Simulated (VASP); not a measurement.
# Hf12HI in VASP: single point with PBE

Aim: the single point of Hf12HI with PBE.

Everything below comes from runs of VASP 6.6.1. Logs are shortened: lines on timing, memory, paths and dates and some standing lists are left out, and cuts for length are marked.

## 1. The cell of the first run

The cell holds a slab with vacuum, 14 atoms: a = 6.253 Å, b = 6.253 Å, c = 24.831 Å, α = 90.00°, β = 90.00°, γ = 109.47°.

## 2. Single point, PBE

Contents of INCAR:

```
SYSTEM = Hf12HI
PREC = Accurate
ENCUT = 400
EDIFF = 1E-6
ISMEAR = -1
SIGMA = 0.05
LREAL = .False.
LASPH = .True.
NELM = 120
ALGO = Normal
ISIF = 2
LWAVE = .False.
LCHARG = .False.
LDIPOL = .True.
IDIPOL = 3
DIPOL = 0.5 0.5 0.456
GGA = PE
NBANDS = 77
GGA_COMPAT = .False.
NELMDL = -8
```

Contents of KPOINTS:

```
Automatic mesh
0
Gamma
  5 5 1
  0 0 0
```

Contents of POSCAR:

```
Hf12HI
1.0
    6.2527034153      0.0000000000      0.0000000000
   -2.0842344718      5.8951053143      0.0000000000
    0.0000000000      0.0000000000     24.8309109602
Hf I H
12 1 1
Direct
    0.2500000000      0.2500000000      0.3221790780
    0.2500000000      0.7500000000      0.3221790780
    0.7500000000      0.2500000000      0.3221790780
    0.7500000000      0.7500000000      0.3221790780
    0.5000000000      0.5000000000      0.4249806017
    0.5000000000      0.0000000000      0.4249806017
    0.0000000000      0.5000000000      0.4249806017
    0.0000000000      0.0000000000      0.4249806017
    0.7500000000      0.7500000000      0.5277821253
    0.7500000000      0.2500000000      0.5277821253
    0.2500000000      0.7500000000      0.5277821253
    0.2500000000      0.2500000000      0.5277821253
    0.9166666667      0.5833333333      0.6745991312
    0.9166666667      0.5833333333      0.6051051040
```

Potentials or basis: VASP PAW PBE potentials, release 64 (Hf_pv, I, H).

Launch:

```sh
> cat potpaw_PBE.64/Hf_pv/POTCAR potpaw_PBE.64/I/POTCAR potpaw_PBE.64/H/POTCAR > POTCAR
> mpirun -np 1 vasp_std > vasp.out
```

OUTCAR:

```text
SYSTEM = Hf12HI
   PREC = Accurate
   ENCUT = 400
   EDIFF = 1E-6
   ISMEAR = -1
   LREAL = .False.
   LASPH = .True.
   NELM = 120
   ISIF = 2
   GGA = PE
   NELMDL = -8

 ion  position               nearest neighbor table
   1  0.250  0.250  0.322-   3 3.13   3 3.13   2 3.13   2 3.13   5 3.13   8 3.13   4 3.61   4 3.61
                             6 3.61   7 3.61
   2  0.250  0.750  0.322-   4 3.13   4 3.13   1 3.13   1 3.13   6 3.13   7 3.13   3 3.61   3 3.61
                             8 3.61   5 3.61
   3  0.750  0.250  0.322-   1 3.13   1 3.13   4 3.13   4 3.13   6 3.13   7 3.13   2 3.61   2 3.61
                             8 3.61   5 3.61
   4  0.750  0.750  0.322-   2 3.13   2 3.13   3 3.13   3 3.13   5 3.13   8 3.13   1 3.61   1 3.61
                             6 3.61   7 3.61
   5  0.500  0.500  0.425-   9 3.13  12 3.13   7 3.13   7 3.13   6 3.13   6 3.13   1 3.13   4 3.13
                            11 3.61  10 3.61   8 3.61   8 3.61   3 3.61   2 3.61
   6  0.500  0.000  0.425-  10 3.13  11 3.13   8 3.13   8 3.13   5 3.13   5 3.13   2 3.13   3 3.13
                             9 3.61  12 3.61   7 3.61   7 3.61   1 3.61   4 3.61
   7  0.000  0.500  0.425-  10 3.13  11 3.13   5 3.13   5 3.13   8 3.13   8 3.13   2 3.13   3 3.13
                             9 3.61  12 3.61   6 3.61   6 3.61   1 3.61   4 3.61
   8  0.000  0.000  0.425-   9 3.13  12 3.13   6 3.13   6 3.13   7 3.13   7 3.13   1 3.13   4 3.13
                            11 3.61  10 3.61   5 3.61   5 3.61   3 3.61   2 3.61
   9  0.750  0.750  0.528-   5 3.13   8 3.13  11 3.13  11 3.13  10 3.13  10 3.13   7 3.61   6 3.61
                            12 3.61  12 3.61
  10  0.750  0.250  0.528-   6 3.13   7 3.13  12 3.13  12 3.13   9 3.13   9 3.13   5 3.61   8 3.61
                            11 3.61  11 3.61
  11  0.250  0.750  0.528-   6 3.13   7 3.13   9 3.13   9 3.13  12 3.13  12 3.13   5 3.61   8 3.61
                            10 3.61  10 3.61
  12  0.250  0.250  0.528-   5 3.13   8 3.13  10 3.13  10 3.13  11 3.13  11 3.13   7 3.61   6 3.61
                             9 3.61   9 3.61
  13  0.917  0.583  0.675-  14 1.73
  14  0.917  0.583  0.605-  13 1.73

  LATTYP: Found a base centered orthorhombic cell.
 ALAT       =     7.2200000000
 B/A-ratio  =     1.4142135624
 C/A-ratio  =     3.4391843435

  Lattice vectors:

 A1 = (   6.2527034153,   0.0000000000,   0.0000000000)
 A2 = (  -2.0842344718,   5.8951053143,   0.0000000000)
 A3 = (   0.0000000000,   0.0000000000,  24.8309109602)

Analysis of symmetry for initial positions (statically):
=====================================================================
 Subroutine PRICEL returns:
 Original cell was already a primitive cell.

 Routine SETGRP: Setting up the symmetry group for a
 base centered orthorhombic supercell.

 Subroutine GETGRP returns: Found  2 space group operations
 (whereof  1 operations were pure point group operations)
 out of a pool of  8 trial point group operations.

The static configuration has the point symmetry C_1 .
 The point group associated with its full space group is C_1h.

Analysis of symmetry for dynamics (positions and initial velocities):
=====================================================================
 Subroutine PRICEL returns:
 Original cell was already a primitive cell.

 Routine SETGRP: Setting up the symmetry group for a
 base centered orthorhombic supercell.

 Subroutine GETGRP returns: Found  2 space group operations
 (whereof  1 operations were pure point group operations)
 out of a pool of  8 trial point group operations.

The dynamic configuration has the point symmetry C_1 .
 The point group associated with its full space group is C_1h.

 Subroutine INISYM returns: Found  2 space group operations
 (whereof  1 operations are pure point group operations),
 and found     1 'primitive' translations

----------------------------------------------------------------------------------------

                                     Primitive cell

  volume of cell :     915.2759

  direct lattice vectors                    reciprocal lattice vectors
     6.252703415  0.000000000  0.000000000     0.159930822  0.056544085  0.000000000
    -2.084234472  5.895105314  0.000000000     0.000000000  0.169632254  0.000000000
     0.000000000  0.000000000 24.830910960     0.000000000  0.000000000  0.040272385

[... 59 lines left out ...]

 Found      9 irreducible k-points:

 Following reciprocal coordinates:
            Coordinates               Weight
  0.000000  0.000000  0.000000      1.000000
  0.200000  0.000000  0.000000      4.000000
  0.400000  0.000000  0.000000      4.000000
  0.200000  0.200000  0.000000      2.000000
  0.400000  0.200000  0.000000      4.000000
 -0.400000  0.200000  0.000000      4.000000
 -0.200000  0.200000  0.000000      2.000000
  0.400000  0.400000  0.000000      2.000000
 -0.400000  0.400000  0.000000      2.000000
   k-points           NKPTS =      9   k-points in BZ     NKDIM =      9   number of bands    NBANDS=     77
   number of dos      NEDOS =    301   number of ions     NIONS =     14
   total plane-waves  NPLWV = 285768
   dimension x,y,z NGX =    42 NGY =   42 NGZ =  162
   dimension x,y,z NGXF=    84 NGYF=   84 NGZF=  324
   ions per type =              12   1   1
   NGX,Y,Z   is equivalent  to a cutoff of  11.17, 11.17, 10.85 a.u.
   NGXF,Y,Z  is equivalent  to a cutoff of  22.33, 22.33, 21.69 a.u.
 SYSTEM =  Hf12HI
   PREC   = accura    normal or accurate (medium, high low for compatibility)
   ISTART =      0    job   : 0-new  1-cont  2-samecut
   ICHARG =      2    charge: 1-file 2-atom 10-const
   ISPIN  =      1    spin polarized calculation?
   LNONCOLLINEAR =      F non collinear calculations
   LSORBIT =      F    spin-orbit coupling
   LASPH  =      T    aspherical Exc in radial PAW
   ENCUT  =  400.0 eV  29.40 Ry    5.42 a.u.  10.20 10.20 40.49*2*pi/ulx,y,z
   NELM   =    120;   NELMIN=  2; NELMDL= -8     # of ELM steps
   EDIFF  = 0.1E-05   stopping-criterion for ELM
   LREAL  =      F    real-space projection
   EDIFFG = 0.1E-04   stopping-criterion for IOM
   NSW    =      0    number of steps for IOM
   IBRION =     -1    ionic relax: 0-MD 1-quasi-New 2-CG
   NFREE  =      0    steps in history (QN), initial steepest desc. (CG)
   ISIF   =      2    stress and relaxation
   ISYM   =      2    0-nonsym 1-usesym 2-fastsym
   POTIM  = 0.5000    time-step for ionic-motion
   TEBEG  =    0.0;   TEEND  =   0.0 temperature during run
   PSTRESS=    0.0 pullay stress
   NELECT =     128.0000    total number of electrons
   NUPDOWN=      -1.0000    fix difference up-down
   EMIN   =  10.00;   EMAX   =-10.00  energy-range for DOS
   EFERMI =   0.00;   METHOD = LEGACY
   ISMEAR =    -1;   SIGMA  =   0.05  broadening in eV -4-tet -1-fermi 0-gaus
   EFERMI_NEDOS =   21; number of points for ismear=-14 and -15
   IALGO  =     38    algorithm
   IMIX   =      4    mixing-type and parameters
     AMIX     =   0.40;   BMIX     =  1.00
     AMIX_MAG =   1.60;   BMIX_MAG =  1.00
  volume/ion in A,a.u.               =      65.38       441.18
  Fermi-wavevector in a.u.,A,eV,Ry     =   0.849756  1.605806  9.824562  0.722085
  Thomas-Fermi vector in A             =   1.965626
   LORBIT       =      0    0 simple, 1 ext, 2 COOP (PROOUT), +10 PAW based schemes
   GGA     = PE    functional components
   LHFCALC =     F    Hartree Fock is set to
   AEXX    =    0.0000 exact exchange contribution
   IVDW    =     0    specifies the selected vdW correction
   LEPSILON=     F    determine dielectric tensor
   LRPA    =     F    only Hartree local field effects (RPA)
 non-spin polarized calculation
  energy-cutoff  :      400.00
  volume of cell :      915.28
 maximum number of plane-waves:     16663
 NGX is ok and might be reduce to    42
   NGX = 21   NGY = 21   NGZ = 81

 dipolmoment           0.000000      0.000000     -0.024323 electrons x Angstroem

 number of electron     127.9999976 magnetization

 dipolmoment           0.000000      0.000000      0.071913 electrons x Angstroem

 Free energy of the ion-electron system (eV)
  ---------------------------------------------------
  ext. energy  EPLUGINS =         0.00000000
  ---------------------------------------------------
  free energy    TOTEN  =      -113.98234110 eV

  energy without entropy =     -113.75023020  energy(sigma->0) =     -113.86628565

 E-fermi :  -1.1640     XC(G=0):  -4.7272

 val. band max:       -1.1698915626   @ k =  -0.4000   0.2000   0.0000
 cond. band min:      -1.1564109131   @ k =   0.2000   0.0000   0.0000
 fundamental gap:      0.0134806495
 Fermi energy:        -1.1640421099

 k-point     1 :       0.0000    0.0000    0.0000
  band No.  band energies     occupation
      1     -32.2401      2.00000
      2     -32.2341      2.00000
      3     -32.2271      2.00000
      4     -32.2201      2.00000
      5     -32.2019      2.00000
      6     -32.2017      2.00000
[... 700 lines left out ...]
     75      -0.1455      0.00000
     76       0.0302      0.00000
 [bands above 76 left out]

------------------------ aborting loop because EDIFF is reached ----------------------------------------

 vacuum level on the upper side and lower side of the slab       (xc-potential included)         0.033        -0.339

  FORCE on cell =-STRESS in cart. coord.  units (eV):
  Direction    XX          YY          ZZ          XY          YZ          ZX
  --------------------------------------------------------------------------------------
  -------------------------------------------------------------------------------------
  Total      -18.8075130    -20.0832477    -13.5471173     -1.8041612      0.0429629     -0.0607584
  in kB      -32.9222800    -35.1554351    -23.7140332     -3.1581582      0.0752060     -0.1063567
  external PRESSURE =     -30.5972494 kB  Pullay stress =       0.0000000 kB

 VOLUME and BASIS-vectors are now :
 -----------------------------------------------------------------------------
  energy-cutoff  :      400.00
  volume of cell :      915.28
      direct lattice vectors                 reciprocal lattice vectors
     6.252703415  0.000000000  0.000000000     0.159930822  0.056544085  0.000000000
    -2.084234472  5.895105314  0.000000000     0.000000000  0.169632254  0.000000000
     0.000000000  0.000000000 24.830910960     0.000000000  0.000000000  0.040272385

 POSITION                                       TOTAL-FORCE (eV/Angst)
 -----------------------------------------------------------------------------------
      1.04212      1.47378      8.00000        -0.002607      0.001844      0.692801
     -0.00000      4.42133      8.00000         0.001225     -0.000883      0.707263
      4.16847      1.47378      8.00000         0.001241     -0.000861      0.707263
      3.12635      4.42133      8.00000         0.004005     -0.002832      0.692655
      2.08423      2.94755     10.55266         0.004621      0.002091     -0.005316
      3.12635      0.00000     10.55266        -0.018115      0.012809     -0.095392
     -1.04212      2.94755     10.55266         0.031634     -0.022369     -0.110568
      0.00000      0.00000     10.55266        -0.000431     -0.005054     -0.005316
      3.12635      4.42133     13.10531         0.085864     -0.060715     -0.413723
      4.16847      1.47378     13.10531        -0.042436      0.216910     -0.460960
     -0.00000      4.42133     13.10531        -0.218650     -0.032294     -0.460960
      1.04212      1.47378     13.10531         0.096677     -0.068361     -0.803208
      4.51584      3.43881     16.75091        -0.061723      0.043645      0.713166
      4.51584      3.43881     15.02531         0.118696     -0.083931     -1.157703
 -----------------------------------------------------------------------------------
    total drift:                               -0.000139      0.000098      0.000321

  FREE ENERGIE OF THE ION-ELECTRON SYSTEM (eV)
  ---------------------------------------------------
  free  energy   TOTEN  =      -113.9823410983 eV

  energy  without entropy=     -113.7502301986  energy(sigma->0) =     -113.86628565

 vacuum level on the upper side and lower side of the slab         3.276         2.899
```

It took 38 min on 1 thread of Intel Xeon 8259CL, shared host; peak memory 0.79 GiB.

Results:

| Quantity | Value |
| --- | --- |
| Free energy | -113.9823 eV |
| Largest force | 1.167 eV/Å |
| Band gap on the k mesh | zero (bands 64 and 65 overlap by 0.39 eV) |

Forces in eV/Å, atoms in the order of the input:
```
Hf  -0.003  0.002  0.693
Hf   0.001 -0.001  0.707
Hf   0.001 -0.001  0.707
Hf   0.004 -0.003  0.693
Hf   0.005  0.002 -0.005
Hf  -0.018  0.013 -0.095
Hf   0.032 -0.022 -0.111
Hf   0.000 -0.005 -0.005
Hf   0.086 -0.061 -0.414
Hf  -0.042  0.217 -0.461
Hf  -0.219 -0.032 -0.461
Hf   0.097 -0.068 -0.803
I   -0.062  0.044  0.713
H    0.119 -0.084 -1.158
```

Caveat: spin-orbit coupling is left out, which moves the levels of the heavy elements.
